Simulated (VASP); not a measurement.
# Na4IN (C2/m) in VASP: relaxation of cell and atoms with PBE

Aim: the relaxation of cell and atoms of Na4IN with PBE.

All numbers are computed with VASP 6.6.1; they aren't measurements. Logs are shortened: lines on timing, memory, paths and dates and some standing lists are left out, and cuts for length are marked.

## Step 1: The cell of the first run

It takes space group C2/m (No. 12, monoclinic). Conventional cell: a = 8.045 Å, b = 7.639 Å, c = 4.197 Å, α = 90.00°, β = 98.07°, γ = 90.00°. Within 3.1 Å of Na (site symmetry m) lie 1 N at 2.31 Å and 2 I at 2.33 to 3.07 Å. Within 3.1 Å of Na (site symmetry 2) lie 1 I at 2.33 Å and 2 N at 2.57 Å and 1 Na at 2.97 Å. Within 3.1 Å of I (site symmetry 2/m) lie 6 Na at 2.33 to 3.07 Å. N (site symmetry 2/m) has 6 Na at 2.31 to 2.57 Å within 3.1 Å.

The cell was generated, and may not be a known phase.

## Step 2: Relaxation of cell and atoms, PBE

Contents of INCAR:

```
SYSTEM = Na4IN
  PREC = Accurate
  ENCUT = 600
  EDIFF = 1E-7
  ISMEAR = 0
  SIGMA = 0.15
  LREAL = .FALSE.
  LASPH = .TRUE.
  NELM = 120
  ALGO = Normal
  ISIF = 3
  LWAVE = .FALSE.
  LCHARG = .FALSE.
  GGA = PE
  IBRION = 2
  NSW = 36
  EDIFFG = -0.08
  GGA_COMPAT = .FALSE.
  NELMIN = 4
```

Contents of KPOINTS:

```
regular mesh
0
G
  2 2 3
  0 0 0
```

Contents of POSCAR:

```
Na4IN
1.0
    4.0226921000     -3.8195444500      0.0000000000
    4.0226921000      3.8195444500      0.0000000000
   -0.5891136900      0.0000000000      4.1555278700
Na I N
4 1 1
Direct
    0.7100911100      0.7100911100      0.9443353400
    0.8054449000      0.1945551000      0.5000000000
    0.1945551000      0.8054449000      0.5000000000
    0.2899088900      0.2899088900      0.0556646600
    0.5000000000      0.5000000000      0.5000000000
    0.0000000000      0.0000000000      0.0000000000
```

Potentials or basis: VASP PAW PBE potentials, release 64 (Na_pv, I, N).

The run is started by

```bash
> cat potpaw_PBE.64/Na_pv/POTCAR potpaw_PBE.64/I/POTCAR potpaw_PBE.64/N/POTCAR > POTCAR
> mpirun -np 1 vasp_std > vasp.out
```

OUTCAR:

```text
SYSTEM = Na4IN
   PREC = Accurate
   ENCUT = 600
   EDIFF = 1E-7
   ISMEAR = 0
   LREAL = .FALSE.
   LASPH = .TRUE.
   NELM = 120
   ISIF = 3
   GGA = PE
   IBRION = 2
   NSW = 36
   EDIFFG = -0.08
   NELMIN = 4

 ion  position               nearest neighbor table
   1  0.710  0.710  0.944-   5 2.33   5 3.07
   2  0.805  0.195  0.500-   5 2.33
   3  0.195  0.805  0.500-   5 2.33
   4  0.290  0.290  0.056-   5 2.33   5 3.07
   5  0.500  0.500  0.500-   2 2.33   3 2.33   1 2.33   4 2.33   4 3.07   1 3.07
   6  0.000  0.000  0.000-

  LATTYP: Found a base centered monoclinic cell.
 ALAT       =     8.0453842000
 B/A-ratio  =     0.9494995777
 C/A-ratio  =     0.5216753187
 COS(beta)  =    -0.1403628044

  Lattice vectors:

 A1 = (   4.0226921000,  -3.8195444500,   0.0000000000)
 A2 = (   4.0226921000,   3.8195444500,   0.0000000000)
 A3 = (  -0.5891136900,   0.0000000000,   4.1555278700)

Analysis of symmetry for initial positions (statically):
=====================================================================
 Subroutine PRICEL returns:
 Original cell was already a primitive cell.

 Routine SETGRP: Setting up the symmetry group for a
 base centered monoclinic supercell.

 Subroutine GETGRP returns: Found  4 space group operations
 (whereof  4 operations were pure point group operations)
 out of a pool of  4 trial point group operations.

The static configuration has the point symmetry C_2h.

Analysis of symmetry for dynamics (positions and initial velocities):
=====================================================================
 Subroutine PRICEL returns:
 Original cell was already a primitive cell.

 Routine SETGRP: Setting up the symmetry group for a
 base centered monoclinic supercell.

 Subroutine GETGRP returns: Found  4 space group operations
 (whereof  4 operations were pure point group operations)
 out of a pool of  4 trial point group operations.

The dynamic configuration has the point symmetry C_2h.

 Subroutine INISYM returns: Found  4 space group operations
 (whereof  4 operations are pure point group operations),
 and found     1 'primitive' translations

----------------------------------------------------------------------------------------

                                     Primitive cell

  volume of cell :     127.6981
[... 78 lines left out ...]
   EDIFF  = 0.1E-06   stopping-criterion for ELM
   LREAL  =      F    real-space projection
   EDIFFG = -.8E-01   stopping-criterion for IOM
   NSW    =     36    number of steps for IOM
   IBRION =      2    ionic relax: 0-MD 1-quasi-New 2-CG
   NFREE  =      1    steps in history (QN), initial steepest desc. (CG)
   ISIF   =      3    stress and relaxation
   ISYM   =      2    0-nonsym 1-usesym 2-fastsym
   POTIM  = 0.5000    time-step for ionic-motion
   TEBEG  =    0.0;   TEEND  =   0.0 temperature during run
   PSTRESS=    0.0 pullay stress
   NELECT =      40.0000    total number of electrons
   NUPDOWN=      -1.0000    fix difference up-down
   EMIN   =  10.00;   EMAX   =-10.00  energy-range for DOS
   EFERMI =   0.00;   METHOD = LEGACY
   ISMEAR =     0;   SIGMA  =   0.15  broadening in eV -4-tet -1-fermi 0-gaus
   EFERMI_NEDOS =   21; number of points for ismear=-14 and -15
   IALGO  =     38    algorithm
   IMIX   =      4    mixing-type and parameters
     AMIX     =   0.40;   BMIX     =  1.00
     AMIX_MAG =   1.60;   BMIX_MAG =  1.00
  volume/ion in A,a.u.               =      21.28       143.62
  Fermi-wavevector in a.u.,A,eV,Ry     =   1.111817  2.101029 16.818665  1.236137
  Thomas-Fermi vector in A             =   2.248384
   LORBIT       =      0    0 simple, 1 ext, 2 COOP (PROOUT), +10 PAW based schemes
   GGA     = PE    functional components
   LHFCALC =     F    Hartree Fock is set to
   AEXX    =    0.0000 exact exchange contribution
   IVDW    =     0    specifies the selected vdW correction
   LEPSILON=     F    determine dielectric tensor
   LRPA    =     F    only Hartree local field effects (RPA)
 conjugate gradient relaxation of ions
 non-spin polarized calculation
 Gauss-broadening in eV      SIGMA  =   0.15
  energy-cutoff  :      600.00
  volume of cell :      127.70
 maximum number of plane-waves:      4284
 NGX is ok and might be reduce to    48

--------------------------------------- Ionic step        1  -------------------------------------------

 number of electron      40.0000007 magnetization

 Free energy of the ion-electron system (eV)
  ---------------------------------------------------
  ext. energy  EPLUGINS =         0.00000000
  ---------------------------------------------------
  free energy    TOTEN  =       -11.55175240 eV

  energy without entropy =      -11.52932028  energy(sigma->0) =      -11.54053634

------------------------ aborting loop because EDIFF is reached ----------------------------------------

  FORCE on cell =-STRESS in cart. coord.  units (eV):
  Direction    XX          YY          ZZ          XY          YZ          ZX
  --------------------------------------------------------------------------------------
  -------------------------------------------------------------------------------------
  Total        9.2934576     19.9344556     12.3923125      0.0000000      0.0000000      9.6523163
  in kB      116.6012876    250.1096254    155.4813790      0.0000000      0.0000000    121.1037440
  external PRESSURE =     174.0640973 kB  Pullay stress =       0.0000000 kB
[... 101 lines left out ...]
  FREE ENERGIE OF THE ION-ELECTRON SYSTEM (eV)
  ---------------------------------------------------
  free  energy   TOTEN  =       -15.8963193213 eV

  energy  without entropy=      -15.8681465944  energy(sigma->0) =      -15.88223296

[... ionic steps 4 to 10 ...]

--------------------------------------- Ionic step       11  -------------------------------------------

 number of electron      40.0000014 magnetization

------------------------ aborting loop because EDIFF is reached ----------------------------------------
[... 75 lines left out ...]
--------------------------------------- Ionic step       13  -------------------------------------------

 number of electron      39.9999982 magnetization

 Free energy of the ion-electron system (eV)
  ---------------------------------------------------
  ext. energy  EPLUGINS =         0.00000000
  ---------------------------------------------------
  free energy    TOTEN  =       -16.29404358 eV

  energy without entropy =      -16.27151104  energy(sigma->0) =      -16.28277731

 E-fermi :   1.3905     XC(G=0):  -6.9916

 val. band max:        1.3211153081   @ k =   0.5000   0.5000  -0.0000
 cond. band min:       2.3147463491   @ k =   0.0000   0.0000   0.0000
 fundamental gap:      0.9936310410
 Fermi energy:         1.3905370047

 k-point     1 :       0.0000    0.0000    0.0000
  band No.  band energies     occupation
      1     -22.8984      2.00000
      2     -22.8970      2.00000
      3     -22.8890      2.00000
      4     -22.8881      2.00000
      5     -22.7683      2.00000
      6     -22.7621      2.00000
[... 184 lines left out ...]
  FREE ENERGIE OF THE ION-ELECTRON SYSTEM (eV)
  ---------------------------------------------------
  free  energy   TOTEN  =       -16.2940435848 eV

  energy  without entropy=      -16.2715110431  energy(sigma->0) =      -16.28277731

 reached required accuracy - stopping structural energy minimisation
```

OSZICAR:

```text
N       E                     dE             d eps       ncg     rms          rms(c)
DAV:   1     0.395143956245E+03    0.39514E+03   -0.22708E+04   288   0.201E+03
DAV:   2     0.274711700910E+02   -0.36767E+03   -0.36422E+03   296   0.504E+02
DAV:   3    -0.165802046397E+02   -0.44051E+02   -0.43185E+02   352   0.160E+02
[... 154 lines left out ...]
DAV:   5    -0.162940514604E+02    0.20959E-04   -0.83003E-05   344   0.114E-01    0.321E-02
DAV:   6    -0.162940451733E+02    0.62870E-05   -0.16362E-05   352   0.427E-02    0.754E-03
DAV:   7    -0.162940436459E+02    0.15274E-05   -0.39000E-06   344   0.135E-02    0.258E-03
DAV:   8    -0.162940435434E+02    0.10250E-06   -0.75242E-08   216   0.211E-03    0.556E-04
DAV:   9    -0.162940435848E+02   -0.41317E-07   -0.29467E-08   184   0.247E-03
  13 F= -.16294044E+02 E0= -.16282777E+02  d E =-.307910E-02
```

Wall time 4.8 min (1 thread of Intel Xeon 8481C, shared host); peak memory 0.3 GiB.

Results:

```
Free energy                           : -16.2940 eV
Relaxed volume                        : 29.91 Å³/atom
Relaxed cell                          : a = 6.628 Å, b = 6.628 Å, c = 4.085 Å, α = 90.17°, β = 90.17°, γ = 90.26°
Space group after relaxing (to 0.1 Å) : Cmmm (No. 65)
Energy gained by relaxing             : 790.4 meV/atom
Ionic steps                           : 13
Pressure after relaxing               : -0.1 GPa
Largest force after relaxing          : 0.059 eV/Å
Band gap on the k mesh                : zero (filled and empty bands overlap)
```

Forces in eV/Å, atoms in the order of the input:
```
Na   0.056  0.000  0.020
Na   0.000  0.046  0.000
Na   0.000 -0.046  0.000
Na  -0.056  0.000 -0.020
I    0.000  0.000  0.000
N    0.000  0.000  0.000
```

Step by step:
```tsv
step	energy change (eV)	largest force (eV/Å)	pressure (GPa)	volume (Å³)
1	0.0000	4.8177	17.41	127.70
2	-4.3181	0.6007	-0.11	174.21
3	-4.3446	0.5498	-0.40	177.05
4	-4.3689	0.4667	-0.92	182.81
5	-4.4864	0.3903	-0.47	178.75
6	-4.6211	0.2232	0.69	170.86
7	-4.6313	0.1407	1.39	167.24
8	-4.7063	0.1543	0.86	171.76
9	-4.7173	0.2250	0.56	175.15
10	-4.7185	0.2064	0.62	174.45
11	-4.7383	0.1208	0.00	178.98
12	-4.7392	0.1129	-0.16	180.22
13	-4.7423	0.0589	-0.07	179.46
```

Final structure:
```cif
data_structure
_symmetry_space_group_name_H-M 'P 1'
_symmetry_Int_Tables_number 1
_cell_length_a 6.6279
_cell_length_b 6.6279
_cell_length_c 4.0852
_cell_angle_alpha 90.167
_cell_angle_beta 90.167
_cell_angle_gamma 90.260
_cell_volume 179.46
loop_
_atom_site_label
_atom_site_type_symbol
_atom_site_fract_x
_atom_site_fract_y
_atom_site_fract_z
_atom_site_occupancy
Na1 Na 0.75362 0.75362 0.99733 1
Na2 Na 0.85033 0.14967 0.50000 1
Na3 Na 0.14967 0.85033 0.50000 1
Na4 Na 0.24638 0.24638 0.00267 1
I1 I 0.50000 0.50000 0.50000 1
N1 N 0.00000 0.00000 0.00000 1
```

Caveat: the k points lie up to 0.51 Å⁻¹ apart in the final cell; the volume moved by over 15 % at a fixed basis, so the end points are rough; semilocal functionals underestimate gaps, and a narrow one can read as zero; spin-orbit coupling is left out, which moves the levels of the heavy elements; the relaxation stopped at a loose force limit of 0.08 eV/Å, so its end isn't a converged minimum.

The gap in the log of VASP goes by the Fermi energy; the results here count the filled bands.